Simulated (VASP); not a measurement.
A run of VASP 6.6.1:

The input INCAR:

```
ALGO = Normal
EDIFF = 1E-6
ENCUT = 500
GGA_COMPAT = F
ISIF = 2
ISMEAR = -1
LASPH = T
LCHARG = F
LREAL = F
LWAVE = F
NBANDS = 8
NELM = 120
PREC = Accurate
SIGMA = 0.05
```

Contents of KPOINTS:

```
k-points
0
Gamma
  13 13 13
```

POSCAR

```
As
1.0
    2.7487431023      0.0000000000      0.0000000000
    0.0000000000      2.7487431023      0.0000000000
    0.0000000000      0.0000000000      2.6157630379
As
1
Direct
    0.5000000000      0.5000000000      0.5000000000
```

Potentials or basis: VASP PAW LDA potentials, release 64 (As).

The run is started by

```bash
$ cat potpaw_LDA.64/As/POTCAR > POTCAR
$ mpirun -np 1 vasp_std > vasp.out
```

Hardware: 1 thread of AMD EPYC 7R13 Processor (Zen 3), on a shared host.

Estimate the wall time of this run.

Run time: 9.9 s on 1 thread of AMD EPYC 7R13 Processor (Zen 3) (shared host), peak memory 0.1 GiB. Counts: scf iterations 9, k points 196.
